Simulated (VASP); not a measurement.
A run of VASP 6.6.1:

Contents of INCAR:

```
PREC = Accurate
ENCUT = 520
EDIFF = 1E-6
ISMEAR = 0
SIGMA = 0.02
LREAL = F
LASPH = T
NELM = 80
ALGO = Normal
ISIF = 2
LWAVE = F
LCHARG = T
GGA = PE
LELF = T
LVHAR = T
NBANDS = 27
```

The input KPOINTS:

```
Automatic mesh
0
Gamma
  12 12 12
```

The input POSCAR:

```
GaO
1.0
    1.5543699133      0.8974158878      6.9583001694
   -1.5543699133      0.8974158878      6.9583001694
    0.0000000000     -1.7948317757      6.9583001694
Ga O
2 2
Direct
    0.9399382550      0.9399382550      0.9399382550
    0.0600617450      0.0600617450      0.0600617450
    0.2383992215      0.2383992215      0.2383992215
    0.7616007785      0.7616007785      0.7616007785
```

Potentials or basis: VASP PAW PBE potentials, release 64 (Ga_d, O).

Launch:

```console
$ cat potpaw_PBE.64/Ga_d/POTCAR potpaw_PBE.64/O/POTCAR > POTCAR
$ mpirun -np 1 vasp_std > vasp.out
```

Hardware: 1 thread of Intel Xeon 8481C, on a shared host.

Problem. How long does it take, and how much memory?

Solution. It took 15 min on 1 thread of Intel Xeon 8481C, with other jobs on the host, peak memory 0.55 GiB. Counts: scf iterations 14, k points 189.
